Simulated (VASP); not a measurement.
# Lu2N (Fd-3m) in VASP: further runs

Lu2N is run at these levels: PBEsol; tasks: single point.

All numbers are computed with VASP 6.6.1; they aren't measurements. Logs are shortened: lines on timing, memory, paths and dates and some standing lists are left out, and cuts for length are marked.

## 1. The cell of the first run

It takes space group Fd-3m (No. 227, cubic). Conventional cell: a = 9.523 Å, b = 9.523 Å, c = 9.523 Å, α = 90.00°, β = 90.00°, γ = 90.00°. Within 3.1 Å of Lu (site symmetry 3m) lie 3 N at 2.33 Å. N (site symmetry -3m) has 6 Lu at 2.33 Å within 3.1 Å.

## 2. Single point, PBEsol

INCAR

```
PREC = Accurate ; ENCUT = 600
EDIFF = 1E-6 ; ISMEAR = 0
SIGMA = 0.1 ; LREAL = False
LASPH = True ; NELM = 120
ALGO = Normal ; ISIF = 2
LWAVE = False ; LCHARG = True
GGA = PS ; LELF = True
LVHAR = True ; NBANDS = 122
GGA_COMPAT = False
```

KPOINTS

```
Automatic mesh
0
Gamma
  4 4 4
```

POSCAR

```
Lu2N
1.0
    0.0000000000      4.7612641882      4.7612641882
    4.7612641882      0.0000000000      4.7612641882
    4.7612641882      4.7612641882      0.0000000000
Lu N
8 4
Direct
    0.8802842765      0.3591471704      0.8802842765
    0.3591471704      0.8802842765      0.8802842765
    0.3697157235      0.3697157235      0.3697157235
    0.8908528296      0.3697157235      0.3697157235
    0.3697157235      0.8908528296      0.3697157235
    0.3697157235      0.3697157235      0.8908528296
    0.8802842765      0.8802842765      0.8802842765
    0.8802842765      0.8802842765      0.3591471704
    0.6250000000      0.1250000000      0.1250000000
    0.1250000000      0.6250000000      0.1250000000
    0.1250000000      0.1250000000      0.6250000000
    0.1250000000      0.1250000000      0.1250000000
```

Potentials or basis: VASP PAW PBE potentials, release 64 (Lu, N).

Command:

```
> cat potpaw_PBE.64/Lu/POTCAR potpaw_PBE.64/N/POTCAR > POTCAR
> mpirun -np 1 vasp_std > vasp.out
```

OUTCAR:

```text
PREC = Accurate
   ENCUT = 600
   EDIFF = 1E-6
   ISMEAR = 0
   LREAL = False
   LASPH = True
   NELM = 120
   ISIF = 2
   GGA = PS

 ion  position               nearest neighbor table
   1  0.880  0.359  0.880-   9 2.33  11 2.33  12 2.33   2 3.22   7 3.22   8 3.22   4 3.37   6 3.37
                             3 3.37   3 3.37   6 3.37   4 3.37   2 3.51   7 3.51   8 3.51
   2  0.359  0.880  0.880-  10 2.33  11 2.33  12 2.33   1 3.22   7 3.22   8 3.22   5 3.37   6 3.37
                             3 3.37   3 3.37   6 3.37   5 3.37   7 3.51   8 3.51   1 3.51
   3  0.370  0.370  0.370-   9 2.33  10 2.33  11 2.33   4 3.22   5 3.22   6 3.22   1 3.37   8 3.37
                             2 3.37   8 3.37   1 3.37   2 3.37   5 3.51   4 3.51   6 3.51
   4  0.891  0.370  0.370-  10 2.33  11 2.33  12 2.33   3 3.22   5 3.22   6 3.22   8 3.37   1 3.37
                             7 3.37   7 3.37   8 3.37   1 3.37   5 3.51   6 3.51   3 3.51
   5  0.370  0.891  0.370-   9 2.33  11 2.33  12 2.33   3 3.22   4 3.22   6 3.22   8 3.37   2 3.37
                             7 3.37   7 3.37   8 3.37   2 3.37   4 3.51   6 3.51   3 3.51
   6  0.370  0.370  0.891-   9 2.33  10 2.33  12 2.33   3 3.22   4 3.22   5 3.22   1 3.37   2 3.37
                             7 3.37   7 3.37   1 3.37   2 3.37   4 3.51   5 3.51   3 3.51
   7  0.880  0.880  0.880-   9 2.33  10 2.33  11 2.33   1 3.22   2 3.22   8 3.22   4 3.37   5 3.37
                             4 3.37   6 3.37   5 3.37   6 3.37   2 3.51   8 3.51   1 3.51
   8  0.880  0.880  0.359-   9 2.33  10 2.33  12 2.33   1 3.22   2 3.22   7 3.22   4 3.37   5 3.37
                             3 3.37   3 3.37   4 3.37   5 3.37   2 3.51   7 3.51   1 3.51
   9  0.625  0.125  0.125-   1 2.33   5 2.33   6 2.33   8 2.33   7 2.33   3 2.33
  10  0.125  0.625  0.125-   2 2.33   4 2.33   6 2.33   8 2.33   7 2.33   3 2.33
  11  0.125  0.125  0.625-   1 2.33   2 2.33   4 2.33   5 2.33   3 2.33   7 2.33
  12  0.125  0.125  0.125-   1 2.33   2 2.33   4 2.33   5 2.33   6 2.33   8 2.33

  LATTYP: Found a face centered cubic cell.
 ALAT       =     9.5225283764

  Lattice vectors:

 A1 = (   0.0000000000,   4.7612641882,   4.7612641882)
 A2 = (   4.7612641882,   0.0000000000,   4.7612641882)
 A3 = (   4.7612641882,   4.7612641882,   0.0000000000)

Analysis of symmetry for initial positions (statically):
=====================================================================
 Subroutine PRICEL returns:
 Original cell was already a primitive cell.

 Routine SETGRP: Setting up the symmetry group for a
 face centered cubic supercell.

 Subroutine GETGRP returns: Found 48 space group operations
 (whereof 24 operations were pure point group operations)
 out of a pool of 48 trial point group operations.

The static configuration has the point symmetry T_d .
 The point group associated with its full space group is O_h .

Analysis of symmetry for dynamics (positions and initial velocities):
=====================================================================
 Subroutine PRICEL returns:
 Original cell was already a primitive cell.

 Routine SETGRP: Setting up the symmetry group for a
 face centered cubic supercell.

 Subroutine GETGRP returns: Found 48 space group operations
 (whereof 24 operations were pure point group operations)
 out of a pool of 48 trial point group operations.

The dynamic configuration has the point symmetry T_d .
 The point group associated with its full space group is O_h .

 Subroutine INISYM returns: Found 48 space group operations
 (whereof 24 operations are pure point group operations),
 and found     1 'primitive' translations

----------------------------------------------------------------------------------------

                                     Primitive cell

  volume of cell :     215.8723

  direct lattice vectors                    reciprocal lattice vectors
     0.000000000  4.761264188  4.761264188    -0.105014127  0.105014127  0.105014127
     4.761264188  0.000000000  4.761264188     0.105014127 -0.105014127  0.105014127
     4.761264188  4.761264188  0.000000000     0.105014127  0.105014127 -0.105014127

  length of vectors
     6.733444389  6.733444389  6.733444389     0.181889803  0.181889803  0.181889803

  position of ions in fractional coordinates (direct lattice)
     0.880284276  0.359147170  0.880284276
     0.359147170  0.880284276  0.880284276
     0.369715724  0.369715724  0.369715724
     0.890852830  0.369715724  0.369715724
     0.369715724  0.890852830  0.369715724
     0.369715724  0.369715724  0.890852830
     0.880284276  0.880284276  0.880284276
     0.880284276  0.880284276  0.359147170
     0.625000000  0.125000000  0.125000000
     0.125000000  0.625000000  0.125000000
[... 34 lines left out ...]
     0.045472451  0.045472451  0.045472451

  Shift w.r.t. Gamma in fractional coordinates (k-lattice)
     0.000000000  0.000000000  0.000000000

 Subroutine IBZKPT returns following result:
 ===========================================

 Found      8 irreducible k-points:

 Following reciprocal coordinates:
            Coordinates               Weight
  0.000000  0.000000  0.000000      1.000000
  0.250000  0.000000  0.000000      8.000000
  0.500000  0.000000  0.000000      4.000000
  0.250000  0.250000  0.000000      6.000000
  0.500000  0.250000  0.000000     24.000000
 -0.250000  0.250000  0.000000     12.000000
  0.500000  0.500000  0.000000      3.000000
 -0.250000  0.500000  0.250000      6.000000
   k-points           NKPTS =      8   k-points in BZ     NKDIM =      8   number of bands    NBANDS=    122
   number of dos      NEDOS =    301   number of ions     NIONS =     12
   total plane-waves  NPLWV = 157464
   dimension x,y,z NGX =    54 NGY =   54 NGZ =   54
   dimension x,y,z NGXF=   108 NGYF=  108 NGZF=  108
   ions per type =               8   4
   NGX,Y,Z   is equivalent  to a cutoff of  13.33, 13.33, 13.33 a.u.
   NGXF,Y,Z  is equivalent  to a cutoff of  26.66, 26.66, 26.66 a.u.
 SYSTEM =  unknown system
   PREC   = accura    normal or accurate (medium, high low for compatibility)
   ISTART =      0    job   : 0-new  1-cont  2-samecut
   ICHARG =      2    charge: 1-file 2-atom 10-const
   ISPIN  =      1    spin polarized calculation?
   LNONCOLLINEAR =      F non collinear calculations
   LSORBIT =      F    spin-orbit coupling
   LASPH  =      T    aspherical Exc in radial PAW
   ENCUT  =  600.0 eV  44.10 Ry    6.64 a.u.  13.45 13.45 13.45*2*pi/ulx,y,z
   NELM   =    120;   NELMIN=  2; NELMDL= -5     # of ELM steps
   EDIFF  = 0.1E-05   stopping-criterion for ELM
   LREAL  =      F    real-space projection
   EDIFFG = 0.1E-04   stopping-criterion for IOM
   NSW    =      0    number of steps for IOM
   IBRION =     -1    ionic relax: 0-MD 1-quasi-New 2-CG
   NFREE  =      0    steps in history (QN), initial steepest desc. (CG)
   ISIF   =      2    stress and relaxation
   ISYM   =      2    0-nonsym 1-usesym 2-fastsym
   POTIM  = 0.5000    time-step for ionic-motion
   TEBEG  =    0.0;   TEEND  =   0.0 temperature during run
   PSTRESS=    0.0 pullay stress
   NELECT =     220.0000    total number of electrons
   NUPDOWN=      -1.0000    fix difference up-down
   EMIN   =  10.00;   EMAX   =-10.00  energy-range for DOS
   EFERMI =   0.00;   METHOD = LEGACY
   ISMEAR =     0;   SIGMA  =   0.10  broadening in eV -4-tet -1-fermi 0-gaus
   EFERMI_NEDOS =   21; number of points for ismear=-14 and -15
   IALGO  =     38    algorithm
   IMIX   =      4    mixing-type and parameters
     AMIX     =   0.40;   BMIX     =  1.00
     AMIX_MAG =   1.60;   BMIX_MAG =  1.00
  volume/ion in A,a.u.               =      17.99       121.40
  Fermi-wavevector in a.u.,A,eV,Ry     =   1.647467  3.113262 36.928228  2.714148
  Thomas-Fermi vector in A             =   2.736921
   LORBIT       =      0    0 simple, 1 ext, 2 COOP (PROOUT), +10 PAW based schemes
   GGA     = PS    functional components
   LHFCALC =     F    Hartree Fock is set to
   AEXX    =    0.0000 exact exchange contribution
   IVDW    =     0    specifies the selected vdW correction
   LEPSILON=     F    determine dielectric tensor
   LRPA    =     F    only Hartree local field effects (RPA)
 non-spin polarized calculation
 Gauss-broadening in eV      SIGMA  =   0.10
  energy-cutoff  :      600.00
  volume of cell :      215.87
 maximum number of plane-waves:      7243
 NGX is ok and might be reduce to    54

 number of electron     219.9999983 magnetization

 Free energy of the ion-electron system (eV)
  ---------------------------------------------------
  ext. energy  EPLUGINS =         0.00000000
  ---------------------------------------------------
  free energy    TOTEN  =       -88.65198356 eV

  energy without entropy =      -88.61536641  energy(sigma->0) =      -88.63367499

 E-fermi :   3.2689     XC(G=0): -11.8856

 val. band max:        3.2688412406   @ k =  -0.2500   0.2500   0.0000
 cond. band min:       3.3981318564   @ k =   0.5000   0.5000   0.0000
 fundamental gap:      0.1292906158
 Fermi energy:         3.2689218529

 k-point     1 :       0.0000    0.0000    0.0000
  band No.  band energies     occupation
      1     -52.3710      2.00000
      2     -52.3256      2.00000
      3     -52.3202      2.00000
      4     -52.3202      2.00000
      5     -52.3202      2.00000
      6     -52.3055      2.00000
[... 989 lines left out ...]
    121       6.9108      0.00000
    122       6.9355      0.00000

------------------------ aborting loop because EDIFF is reached ----------------------------------------

  FORCE on cell =-STRESS in cart. coord.  units (eV):
  Direction    XX          YY          ZZ          XY          YZ          ZX
  --------------------------------------------------------------------------------------
  -------------------------------------------------------------------------------------
  Total        0.6958475      0.6958475      0.6958475     -0.0000000     -0.0000000      0.0000000
  in kB        5.1644946      5.1644946      5.1644946     -0.0000000     -0.0000000      0.0000000
  external PRESSURE =       5.1644946 kB  Pullay stress =       0.0000000 kB

 VOLUME and BASIS-vectors are now :
 -----------------------------------------------------------------------------
  energy-cutoff  :      600.00
  volume of cell :      215.87
      direct lattice vectors                 reciprocal lattice vectors
     0.000000000  4.761264188  4.761264188    -0.105014127  0.105014127  0.105014127
     4.761264188  0.000000000  4.761264188     0.105014127 -0.105014127  0.105014127
     4.761264188  4.761264188  0.000000000     0.105014127  0.105014127 -0.105014127

 POSITION                                       TOTAL-FORCE (eV/Angst)
 -----------------------------------------------------------------------------------
      5.90126      8.38253      5.90126         0.032880     -0.032880      0.032880
      8.38253      5.90126      5.90126        -0.032880      0.032880      0.032880
      3.52063      3.52063      3.52063         0.032880      0.032880      0.032880
      3.52063      6.00190      6.00190         0.032880     -0.032880     -0.032880
      6.00190      3.52063      6.00190        -0.032880      0.032880     -0.032880
      6.00190      6.00190      3.52063        -0.032880     -0.032880      0.032880
      8.38253      8.38253      8.38253        -0.032880     -0.032880     -0.032880
      5.90126      5.90126      8.38253         0.032880      0.032880     -0.032880
      1.19032      3.57095      3.57095        -0.000000     -0.000000     -0.000000
      3.57095      1.19032      3.57095        -0.000000     -0.000000     -0.000000
      3.57095      3.57095      1.19032        -0.000000     -0.000000     -0.000000
      1.19032      1.19032      1.19032        -0.000000     -0.000000     -0.000000
 -----------------------------------------------------------------------------------
    total drift:                               -0.000000     -0.000000      0.000000

  FREE ENERGIE OF THE ION-ELECTRON SYSTEM (eV)
  ---------------------------------------------------
  free  energy   TOTEN  =       -88.6519835592 eV

  energy  without entropy=      -88.6153664121  energy(sigma->0) =      -88.63367499
```

Wall time 18 min (1 thread of Oxide Virtual Turin-like, shared host); peak memory 0.47 GiB.

What came out:

```
Free energy            : -88.6520 eV
Pressure               : 0.5 GPa
Largest force          : 0.057 eV/Å
Band gap on the k mesh : zero (bands 110 and 111 overlap by 0.82 eV)
```

Forces on the atoms (eV/Å):
```
Lu   0.033 -0.033  0.033
Lu  -0.033  0.033  0.033
Lu   0.033  0.033  0.033
Lu   0.033 -0.033 -0.033
Lu  -0.033  0.033 -0.033
Lu  -0.033 -0.033  0.033
Lu  -0.033 -0.033 -0.033
Lu   0.033  0.033 -0.033
N    0.000  0.000  0.000
N    0.000  0.000  0.000
N    0.000  0.000  0.000
N    0.000  0.000  0.000
```

Levels at points of the mesh, in eV from the Fermi level:
| k point | band 107 | band 108 | band 109 | band 110 | band 111 | band 112 | band 113 | band 114 | band 115 | band 116 |
| --- | --- | --- | --- | --- | --- | --- | --- | --- | --- | --- |
| (0.00, 0.00, 0.00) | -0.99 | -0.99 | -0.48 | -0.48 | -0.48 | 0.29 | 2.16 | 2.16 | 2.32 | 2.32 |
| (0.50, 0.00, 0.00) | -0.65 | -0.40 | -0.40 | -0.08 | -0.08 | 0.53 | 1.19 | 1.39 | 1.39 | 1.64 |
| (0.50, 0.50, 0.00) | -0.50 | -0.50 | 0.13 | 0.13 | 0.26 | 0.26 | 1.15 | 1.15 | 1.31 | 1.31 |

Caveat: the PAW data sets were made with another functional, which shifts forces and pressure a little; spin-orbit coupling is left out, which moves the levels of the heavy elements.

## 3. Single point, PBEsol

INCAR

```
SYSTEM = Lu2N
  PREC = Accurate
  ENCUT = 600
  EDIFF = 1E-6
  ISMEAR = 0
  SIGMA = 0.05
  LREAL = .False.
  LASPH = .True.
  NELM = 120
  ALGO = Normal
  ISIF = 2
  LWAVE = .False.
  LCHARG = .False.
  GGA = PS
  NBANDS = 122
  GGA_COMPAT = .False.
```

KPOINTS

```
Automatic mesh
0
Gamma
  4 4 4
  0 0 0
```

POSCAR

```
Lu2N
1.0
    0.0000000000      4.7612641882     -4.7612641882
    4.7612641882      4.7612641882      0.0000000000
    4.7612641882      0.0000000000     -4.7612641882
Lu N
8 4
Direct
    0.6408528296      0.1197157235      0.1197157235
    0.1197157235      0.1197157235      0.6408528296
    0.6302842765      0.1091471704      0.6302842765
    0.6302842765      0.6302842765      0.1091471704
    0.1091471704      0.6302842765      0.6302842765
    0.6302842765      0.6302842765      0.6302842765
    0.1197157235      0.6408528296      0.1197157235
    0.1197157235      0.1197157235      0.1197157235
    0.8750000000      0.8750000000      0.3750000000
    0.3750000000      0.8750000000      0.8750000000
    0.8750000000      0.8750000000      0.8750000000
    0.8750000000      0.3750000000      0.8750000000
```

Potentials or basis: VASP PAW PBE potentials, release 64 (Lu, N).

Command:

```
> cat potpaw_PBE.64/Lu/POTCAR potpaw_PBE.64/N/POTCAR > POTCAR
> mpirun -np 1 vasp_std > vasp.out
```

It took 18 min on 1 thread of Oxide Virtual Turin-like, shared host; peak memory 0.47 GiB.

It converged, with:

```
Free energy            : -88.6365 eV
Pressure               : 0.5 GPa
Largest force          : 0.056 eV/Å
Band gap on the k mesh : zero (bands 110 and 111 overlap by 0.82 eV)
```

Forces in eV/Å, atoms in the order of the input:
```
Lu   0.032 -0.032  0.032
Lu  -0.032  0.032  0.032
Lu   0.032  0.032  0.032
Lu   0.032 -0.032 -0.032
Lu  -0.032  0.032 -0.032
Lu  -0.032 -0.032  0.032
Lu  -0.032 -0.032 -0.032
Lu   0.032  0.032 -0.032
N    0.000  0.000  0.000
N    0.000  0.000  0.000
N    0.000  0.000  0.000
N    0.000  0.000  0.000
```

Levels at points of the mesh, in eV from the Fermi level:
```csv
k point,band 107,band 108,band 109,band 110,band 111,band 112,band 113,band 114
"(0.00, 0.00, 0.00)",-0.96,-0.96,-0.46,-0.46,-0.46,0.32,2.19,2.19
"(0.50, 0.00, 0.00)",-0.63,-0.38,-0.38,-0.05,-0.05,0.55,1.22,1.41
"(0.50, 0.50, 0.00)",-0.47,-0.47,0.15,0.15,0.28,0.28,1.17,1.17
```

Caveat: the PAW data sets were made with another functional, which shifts forces and pressure a little; spin-orbit coupling is left out, which moves the levels of the heavy elements.

The gap in the log of VASP goes by the Fermi energy; the results here count the filled bands.